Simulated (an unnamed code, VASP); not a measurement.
Two plane-wave programs on Ga2O3

Contents of POSCAR:

```
Ga2O3
1.0
    2.4923023535      1.4389314347      4.7046999466
   -2.4923023535      1.4389314347      4.7046999466
    0.0000000000     -2.8778628693      4.7046999466
Ga O
4 6
Direct
    0.3554023483      0.3554023483      0.3554023483
    0.1445976517      0.1445976517      0.1445976517
    0.6445976517      0.6445976517      0.6445976517
    0.8554023483      0.8554023483      0.8554023483
    0.5536262452      0.9463737548      0.2500000000
    0.2500000000      0.5536262452      0.9463737548
    0.9463737548      0.2500000000      0.5536262452
    0.4463737548      0.0536262452      0.7500000000
    0.7500000000      0.4463737548      0.0536262452
    0.0536262452      0.7500000000      0.4463737548
```

INCAR.step1

```
SYSTEM = Ga2O3
PREC = Accurate
ENCUT = 520
ISMEAR = 0
SIGMA = 0.05
LREAL = .FALSE.
LASPH = .TRUE.
NELM = 60
NBANDS = 55
GGA = PE
ALGO = Normal
EDIFF = 1E-4
LWAVE = .TRUE.
LCHARG = .FALSE.
```

The input INCAR.step2:

```
SYSTEM = Ga2O3
PREC = Accurate
ENCUT = 520
EDIFF = 1E-6
ISMEAR = 0
SIGMA = 0.05
LREAL = .FALSE.
LASPH = .TRUE.
NELM = 60
ALGO = Normal
ISIF = 2
LWAVE = .FALSE.
LCHARG = .FALSE.
METAGGA = R2SCAN
LMIXTAU = .TRUE.
NBANDS = 55
ISTART = 1
```

Contents of KPOINTS:

```
regular mesh
0
G
  6 6 6
  0 0 0
```

Input for the unnamed code:

```yaml
crystal:
  lattice:
    - [2.4923023535, 1.4389314347, 4.7046999466]
    - [-2.4923023535, 1.4389314347, 4.7046999466]
    - [0.0, -2.8778628693, 4.7046999466]
  atoms:
    - { symbol: Ga, position: [0.3554023483, 0.3554023483, 0.3554023483] }
    - { symbol: Ga, position: [0.1445976517, 0.1445976517, 0.1445976517] }
    - { symbol: Ga, position: [0.6445976517, 0.6445976517, 0.6445976517] }
    - { symbol: Ga, position: [0.8554023483, 0.8554023483, 0.8554023483] }
    - { symbol: O, position: [0.5536262452, 0.9463737548, 0.25] }
    - { symbol: O, position: [0.25, 0.5536262452, 0.9463737548] }
    - { symbol: O, position: [0.9463737548, 0.25, 0.5536262452] }
    - { symbol: O, position: [0.4463737548, 0.0536262452, 0.75] }
    - { symbol: O, position: [0.75, 0.4463737548, 0.0536262452] }
    - { symbol: O, position: [0.0536262452, 0.75, 0.4463737548] }
basis:
  ecutwfc: 500
kpoints:
  mp_grid: { grid: [6, 6, 6] }
hamiltonian:
  xc: r2scan
scf:
  occupations: { method: gaussian, width: 0.05 }
output:
  forces: true
  stress: true
  eigenvalues: true
```

Change from the starting cell: strain +0.000 along x and y, +0.050 along z, atoms carried along.

Alike in both runs: task single point; functional r2SCAN; k mesh 6 × 6 × 6; occupations gaussian, width 0.05 eV; no spin polarisation.

|  | VASP | unnamed code |
| --- | --- | --- |
| version | VASP 6.6.1 | unnamed code |
| potentials or method | VASP PAW PBE potentials, release 64 (Ga_d, O) | scalar-relativistic, plane waves, PAW |
| plane-wave cutoff (eV) | 520 | 500 |
| valence electrons in the cell | 88 | 88 |

The unnamed code gave:

| Quantity | Value |
| --- | --- |
| gap on the k mesh at the Fermi level (eV) | 2.97 |
| least direct gap on the mesh (eV) | 3.14 |
| pressure (GPa) | -9.4 |
| traceless stress, the component that is largest in VASP (GPa) | -8.41 |
| rms of the force components (eV/Å) | 0.071 |

**Question.** What did VASP give for the same quantities?

**Answer.** gap on the k mesh at the Fermi level (eV): 2.96; least direct gap on the mesh (eV): 3.14; pressure (GPa): -7.9; traceless stress, the component that is largest in VASP (GPa): -8.68; rms of the force components (eV/Å): 0.097.

VASP's potentials were made for PBE, not for r2SCAN. Atom by atom the forces differ by 0.035 eV/Å (rms over components).

Run times:

- unnamed code: 9.7 s of wall time on 2 threads of a virtual AMD Turin (Zen 5), started by `dft run input.yaml --threads 2 --pin off --max-ram 5120MiB --backend cpu --events-out ev --progress --plain --runs-dir out`.

Each time is that of a single run on a shared host, so it is rough. A run may also have computed things that aren't shown. The unnamed code was a development build.
